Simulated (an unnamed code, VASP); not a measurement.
Two plane-wave programs on EuBi

The input INCAR:

```
SYSTEM = EuBi
ALGO = Normal ; EDIFF = 1E-7
ENCUT = 520 ; GGA = PE
ISIF = 2 ; ISMEAR = 0
ISPIN = 2 ; LASPH = .TRUE.
LCHARG = .FALSE. ; LDAU = .TRUE.
LDAUJ = 0 0 ; LDAUL = 3 -1
LDAUPRINT = 1 ; LDAUTYPE = 2
LDAUU = 1 0 ; LMAXMIX = 6
LORBIT = 11 ; LREAL = .FALSE.
LWAVE = .FALSE. ; MAGMOM = 6 0
NBANDS = 27 ; NELM = 150
PREC = Accurate ; SIGMA = 0.05
```

Contents of KPOINTS:

```
k-points
0
G
  8 8 8
  0 0 0
```

File POSCAR:

```
EuBi
1.0
    0.0000000000      3.7109348306      3.7109348306
    3.7109348306      0.0000000000      3.7109348306
    3.7109348306      3.7109348306      0.0000000000
Eu Bi
1 1
Direct
    0.0000000000      0.0000000000      0.0000000000
    0.2500000000      0.2500000000      0.2500000000
```

Input for the unnamed code:

```yaml
crystal:
  lattice:
    - [0.0, 3.7109348306, 3.7109348306]
    - [3.7109348306, 0.0, 3.7109348306]
    - [3.7109348306, 3.7109348306, 0.0]
  atoms:
    - { symbol: Eu, position: [0.0, 0.0, 0.0], spin: 6.0 }
    - { symbol: Bi, position: [0.25, 0.25, 0.25] }
basis:
  ecutwfc: 420
  ecutrho_ratio: 4
kpoints:
  mp_grid: { grid: [8, 8, 8] }
hamiltonian:
  xc: pbe
  hubbard: { sites: [{ species: Eu, l: f, u_eff: 1.0 }], double_counting: fll }
scf:
  occupations: { method: gaussian, width: 0.05 }
output:
  forces: true
  stress: true
magnetization:
  spin_polarized: true
```

Alike in both runs: task single point; functional PBE; k mesh 8 × 8 × 8; occupations gaussian, width 0.05 eV; collinear spin; Hubbard terms Eu f U = 1.0 eV.

|  | VASP | unnamed code |
| --- | --- | --- |
| version | VASP 6.6.1 | unnamed code |
| potentials or method | VASP PAW PBE potentials, release 64 (Eu, Bi_d) | scalar-relativistic, plane waves, PAW |
| plane-wave cutoff (eV) | 520 | 420 |
| valence electrons in the cell | 32 | 32 |

VASP gave:

| Item | Value |
| --- | --- |
| gap on the k mesh at the Fermi level (eV) | none |
| pressure (GPa) | 0.2 |
| net moment per atom (μB) | 3.00 |
| size of the moment on the site where the two differ most (μB) | 6.47 |

Task: What did the unnamed code give for the same quantities?

Result: gap on the k mesh at the Fermi level (eV): none; pressure (GPa): 0.3; net moment per atom (μB): 3.00; size of the moment on the site where the two differ most (μB): 6.67.

Site moments also hang on the region over which each program counts them. The programs project onto different local orbitals, so the same U acts differently, and such runs can settle in different states. A gap of «none» marks a metal or a gap that the smearing closes. The unnamed code's warnings: filled band counts differ across k points, stability check not made.

Neither program's run includes spin-orbit coupling.

How long it took:

|  | unnamed code | VASP |
| --- | --- | --- |
| wall time | 61 s | not given |
| run on | 2 threads | 1 core |
| processor | AMD EPYC 7R43 (Zen 3) | AMD EPYC 9R45 (Zen 5) |
| launch command | `dft run input.yaml --threads 2 --pin off --max-ram 2662MiB --backend cpu --events-out ev --progress --plain --runs-dir out` | `mpirun -np 1 vasp_std > vasp.out` |

Each run was timed once on a host shared with other jobs, which can slow it. A run may also have computed things that aren't shown. The unnamed code was a development build.
